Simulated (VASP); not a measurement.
# HfMg3 (Pm-3m) in VASP: notebook

Runs on HfMg3. Level: LDA. Tasks: relaxation of cell and atoms.

Everything below comes from runs of VASP 6.6.1. Logs are shortened: lines on timing, memory, paths and dates and some standing lists are left out, and cuts for length are marked.

## 1. The cell of the first run

It takes space group Pm-3m (No. 221, cubic). Conventional cell: a = 4.440 Å, b = 4.440 Å, c = 4.440 Å, α = 90.00°, β = 90.00°, γ = 90.00°. Hf (site symmetry m-3m) has 12 Mg at 3.14 Å within 4.1 Å. Mg (site symmetry 4/mmm) has 4 Hf at 3.14 Å and 8 Mg at 3.14 Å within 4.1 Å.

## 2. Relaxation of cell and atoms, LDA, target pressure 40 GPa, at which the enthalpy is minimised

File INCAR:

```
SYSTEM = HfMg3
PREC     = Accurate       ! precision mode
ENCUT    = 600            ! plane-wave cutoff, eV
EDIFF    = 1E-7           ! SCF threshold, eV
ISMEAR   = 1              ! smearing method
SIGMA    = 0.05           ! smearing width, eV
LREAL    = .False.        ! projectors in reciprocal space
LASPH    = .True.         ! aspherical terms in the spheres
NELM     = 120            ! most SCF steps
ALGO     = Normal         ! electronic algorithm
ISIF     = 3              ! what is computed and relaxed
LWAVE    = .False.        ! write WAVECAR
LCHARG   = .False.        ! write CHGCAR
IBRION   = 2              ! ionic algorithm
NSW      = 80             ! ionic steps
EDIFFG   = -0.03          ! ionic threshold
PSTRESS  = 400.0        
GGA_COMPAT= .False.      
NELMIN   = 4
```

File KPOINTS:

```
regular mesh
0
Gamma
  4 4 4
  0 0 0
```

File POSCAR:

```
HfMg3
1.0
    4.4400000000      0.0000000000      0.0000000000
    0.0000000000      4.4400000000      0.0000000000
    0.0000000000      0.0000000000      4.4400000000
Hf Mg
1 3
Direct
    0.0000000000      0.0000000000      0.0000000000
    0.0000000000      0.5000000000      0.5000000000
    0.5000000000      0.0000000000      0.5000000000
    0.5000000000      0.5000000000      0.0000000000
```

Potentials or basis: VASP PAW LDA potentials, release 64 (Hf_pv, Mg).

Launch:

```sh
cat potpaw_LDA.64/Hf_pv/POTCAR potpaw_LDA.64/Mg/POTCAR > POTCAR
mpirun -np 1 vasp_std > vasp.out
```

OUTCAR:

```text
SYSTEM = HfMg3
   PREC = Accurate
   ENCUT = 600
   EDIFF = 1E-7
   ISMEAR = 1
   LREAL = .False.
   LASPH = .True.
   NELM = 120
   ISIF = 3
   IBRION = 2
   NSW = 80
   EDIFFG = -0.03
   PSTRESS = 400.0
   NELMIN = 4

 ion  position               nearest neighbor table
   1  0.000  0.000  0.000-   2 3.14   3 3.14   4 3.14   2 3.14   3 3.14   2 3.14   4 3.14   2 3.14
                             3 3.14   4 3.14   3 3.14   4 3.14
   2  0.000  0.500  0.500-   1 3.14   3 3.14   4 3.14   1 3.14   4 3.14   1 3.14   3 3.14   1 3.14
                             3 3.14   4 3.14   4 3.14   3 3.14
   3  0.500  0.000  0.500-   1 3.14   2 3.14   4 3.14   1 3.14   4 3.14   2 3.14   4 3.14   4 3.14
                             1 3.14   2 3.14   1 3.14   2 3.14
   4  0.500  0.500  0.000-   1 3.14   2 3.14   3 3.14   2 3.14   3 3.14   1 3.14   3 3.14   3 3.14
                             1 3.14   2 3.14   2 3.14   1 3.14

  LATTYP: Found a simple cubic cell.
 ALAT       =     4.4400000000

  Lattice vectors:

 A1 = (   4.4400000000,   0.0000000000,   0.0000000000)
 A2 = (   0.0000000000,   4.4400000000,   0.0000000000)
 A3 = (   0.0000000000,   0.0000000000,   4.4400000000)

Analysis of symmetry for initial positions (statically):
=====================================================================
 Subroutine PRICEL returns:
 Original cell was already a primitive cell.

 Routine SETGRP: Setting up the symmetry group for a
 simple cubic supercell.

 Subroutine GETGRP returns: Found 48 space group operations
 (whereof 48 operations were pure point group operations)
 out of a pool of 48 trial point group operations.

The static configuration has the point symmetry O_h .

Analysis of symmetry for dynamics (positions and initial velocities):
=====================================================================
 Subroutine PRICEL returns:
 Original cell was already a primitive cell.

 Routine SETGRP: Setting up the symmetry group for a
 simple cubic supercell.

 Subroutine GETGRP returns: Found 48 space group operations
 (whereof 48 operations were pure point group operations)
 out of a pool of 48 trial point group operations.

The dynamic configuration has the point symmetry O_h .

 Subroutine INISYM returns: Found 48 space group operations
 (whereof 48 operations are pure point group operations),
 and found     1 'primitive' translations

----------------------------------------------------------------------------------------

                                     Primitive cell

  volume of cell :      87.5284

[... 44 lines left out ...]

 Found     10 irreducible k-points:

 Following reciprocal coordinates:
            Coordinates               Weight
  0.000000  0.000000  0.000000      1.000000
  0.250000  0.000000  0.000000      6.000000
  0.500000  0.000000  0.000000      3.000000
  0.250000  0.250000  0.000000     12.000000
  0.500000  0.250000  0.000000     12.000000
  0.500000  0.500000  0.000000      3.000000
  0.250000  0.250000  0.250000      8.000000
  0.500000  0.250000  0.250000     12.000000
  0.500000  0.500000  0.250000      6.000000
  0.500000  0.500000  0.500000      1.000000
   k-points           NKPTS =     10   k-points in BZ     NKDIM =     10   number of bands    NBANDS=     12
   number of dos      NEDOS =    301   number of ions     NIONS =      4
   total plane-waves  NPLWV =  46656
   dimension x,y,z NGX =    36 NGY =   36 NGZ =   36
   dimension x,y,z NGXF=    72 NGYF=   72 NGZF=   72
   ions per type =               1   3
   NGX,Y,Z   is equivalent  to a cutoff of  13.48, 13.48, 13.48 a.u.
   NGXF,Y,Z  is equivalent  to a cutoff of  26.96, 26.96, 26.96 a.u.
 SYSTEM =  HfMg3
   PREC   = accura    normal or accurate (medium, high low for compatibility)
   ISTART =      0    job   : 0-new  1-cont  2-samecut
   ICHARG =      2    charge: 1-file 2-atom 10-const
   ISPIN  =      1    spin polarized calculation?
   LNONCOLLINEAR =      F non collinear calculations
   LSORBIT =      F    spin-orbit coupling
   LASPH  =      T    aspherical Exc in radial PAW
   ENCUT  =  600.0 eV  44.10 Ry    6.64 a.u.   8.87  8.87  8.87*2*pi/ulx,y,z
   NELM   =    120;   NELMIN=  4; NELMDL= -5     # of ELM steps
   EDIFF  = 0.1E-06   stopping-criterion for ELM
   LREAL  =      F    real-space projection
   EDIFFG = -.3E-01   stopping-criterion for IOM
   NSW    =     80    number of steps for IOM
   IBRION =      2    ionic relax: 0-MD 1-quasi-New 2-CG
   NFREE  =      1    steps in history (QN), initial steepest desc. (CG)
   ISIF   =      3    stress and relaxation
   ISYM   =      2    0-nonsym 1-usesym 2-fastsym
   POTIM  = 0.5000    time-step for ionic-motion
   TEBEG  =    0.0;   TEEND  =   0.0 temperature during run
   PSTRESS=  400.0 pullay stress
   NELECT =      16.0000    total number of electrons
   NUPDOWN=      -1.0000    fix difference up-down
   EMIN   =  10.00;   EMAX   =-10.00  energy-range for DOS
   EFERMI =   0.00;   METHOD = LEGACY
   ISMEAR =     1;   SIGMA  =   0.05  broadening in eV -4-tet -1-fermi 0-gaus
   EFERMI_NEDOS =   21; number of points for ismear=-14 and -15
   IALGO  =     38    algorithm
   IMIX   =      4    mixing-type and parameters
     AMIX     =   0.40;   BMIX     =  1.00
     AMIX_MAG =   1.60;   BMIX_MAG =  1.00
  volume/ion in A,a.u.               =      21.88       147.67
  Fermi-wavevector in a.u.,A,eV,Ry     =   0.929106  1.755755 11.745061  0.863238
  Thomas-Fermi vector in A             =   2.055353
   LORBIT       =      0    0 simple, 1 ext, 2 COOP (PROOUT), +10 PAW based schemes
   GGA     = CA    functional components
   LHFCALC =     F    Hartree Fock is set to
   AEXX    =    0.0000 exact exchange contribution
   IVDW    =     0    specifies the selected vdW correction
   LEPSILON=     F    determine dielectric tensor
   LRPA    =     F    only Hartree local field effects (RPA)
 conjugate gradient relaxation of ions
 non-spin polarized calculation
 Methfessel and Paxton  Order N= 1 SIGMA  =   0.05
  energy-cutoff  :      600.00
  volume of cell :       87.53
 maximum number of plane-waves:      2968
 NGX is ok and might be reduce to    36

--------------------------------------- Ionic step        1  -------------------------------------------

 number of electron      15.9999999 magnetization

 Free energy of the ion-electron system (eV)
  ---------------------------------------------------
  ext. energy  EPLUGINS =         0.00000000
  ---------------------------------------------------
  free energy    TOTEN  =       -15.51319025 eV

  energy without entropy =      -15.51608717  energy(sigma->0) =      -15.51415589

 E-fermi :   2.8705     XC(G=0):  -9.5657

 val. band max:        2.8319909767   @ k =   0.5000   0.2500   0.0000
 cond. band min:       2.9185646567   @ k =   0.2500   0.0000   0.0000
 fundamental gap:      0.0865736799
 Fermi energy:         2.8705406799
[... 464 lines left out ...]
--------------------------------------- Ionic step        5  -------------------------------------------

 number of electron      15.9999998 magnetization

 Free energy of the ion-electron system (eV)
  ---------------------------------------------------
  ext. energy  EPLUGINS =         0.00000000
  ---------------------------------------------------
  free energy    TOTEN  =       -13.41287037 eV

  energy without entropy =      -13.41337460  energy(sigma->0) =      -13.41303845

 E-fermi :   5.3752     XC(G=0): -11.1540

 val. band max:        5.2882774402   @ k =   0.5000   0.5000   0.2500
 cond. band min:       5.4059837600   @ k =   0.2500   0.0000   0.0000
 fundamental gap:      0.1177063198
 Fermi energy:         5.3752268197
[... 183 lines left out ...]
  energy  without entropy=      -13.4133746019  energy(sigma->0) =      -13.41303845

  enthalpy is  TOTEN    =         1.2061411492 eV   P V=       14.6190115159

 reached required accuracy - stopping structural energy minimisation
```

OSZICAR:

```text
N       E                     dE             d eps       ncg     rms          rms(c)
DAV:   1     0.254591459835E+02    0.25459E+02   -0.77050E+03   240   0.122E+03
DAV:   2    -0.140017019772E+02   -0.39461E+02   -0.37553E+02   280   0.186E+02
DAV:   3    -0.160661443478E+02   -0.20644E+01   -0.19709E+01   316   0.271E+01
[... 51 lines left out ...]
DAV:   4    -0.134132064620E+02    0.13931E-03   -0.13691E-04   264   0.106E-01    0.609E-01
DAV:   5    -0.134128739593E+02    0.33250E-03   -0.86605E-04   256   0.181E-01    0.466E-02
DAV:   6    -0.134128710890E+02    0.28702E-05   -0.47438E-05   244   0.516E-02    0.469E-02
DAV:   7    -0.134128702983E+02    0.79076E-06   -0.33240E-06   264   0.140E-02    0.695E-03
DAV:   8    -0.134128703667E+02   -0.68403E-07   -0.33814E-07   244   0.413E-03
   5 F= 0.12061411E+01 E0= 0.12059731E+01  d E =-.513303E+01
```

It took 54 s on 1 thread of Intel Xeon (Emerald Rapids), shared host; peak memory 0.19 GiB.

What came out:

```
Free energy                                                : -13.4129 eV
Relaxed volume                                             : 14.64 Å³/atom
Relaxed cell                                               : a = 3.883 Å, b = 3.883 Å, c = 3.883 Å, α = 90.00°, β = 90.00°, γ = 90.00°
Space group after relaxing (to 0.1 Å)                      : Pm-3m (No. 221)
Energy change on relaxing (the run minimises the enthalpy) : +525.1 meV/atom
Ionic steps                                                : 5
Pressure after relaxing                                    : 40.1 GPa
Band gap on the k mesh                                     : zero (bands 8 and 9 overlap by 1.89 eV)
```

Step by step:
```tsv
step	energy change (eV)	largest force (eV/Å)	pressure (GPa)	volume (Å³)
1	0.0000	0.0000	-4.00	87.53
2	25.4077	0.0000	344.66	31.34
3	1.2560	0.0000	28.24	62.55
4	1.7993	0.0000	35.96	59.82
5	2.1003	0.0000	40.10	58.56
```

Final structure:
```
Hf Mg
1.0
     3.88320    0.00000    0.00000
     0.00000    3.88320    0.00000
     0.00000    0.00000    3.88320
Hf Mg
1 3
Direct
  0.00000 0.00000 0.00000
  0.00000 0.50000 0.50000
  0.50000 0.00000 0.50000
  0.50000 0.50000 0.00000
```

Levels at points of the mesh, in eV from the Fermi level:
| k point | band 5 | band 6 | band 7 | band 8 | band 9 | band 10 | band 11 | band 12 |
| --- | --- | --- | --- | --- | --- | --- | --- | --- |
| (0.00, 0.00, 0.00) | -1.87 | -1.87 | 1.33 | 1.33 | 1.33 | 1.56 | 1.56 | 1.56 |
| (0.50, 0.00, 0.00) | -5.39 | -1.34 | -0.51 | -0.51 | 1.98 | 3.10 | 3.36 | 4.07 |
| (0.50, 0.50, 0.00) | -3.52 | -2.52 | -2.52 | 0.23 | 0.23 | 2.53 | 2.97 | 3.60 |
| (0.50, 0.50, 0.50) | -2.78 | -2.78 | -2.05 | -0.26 | -0.26 | -0.26 | 1.08 | 3.61 |

Caveat: the cell is relaxed towards a set pressure, so the run minimises the enthalpy, not the energy; the volume moved by over 15 % at a fixed basis, so the end points are rough; spin-orbit coupling is left out, which moves the levels of the heavy elements.

[end of part 1 of 2]

The gap in the log of VASP goes by the Fermi energy; the results here count the filled bands.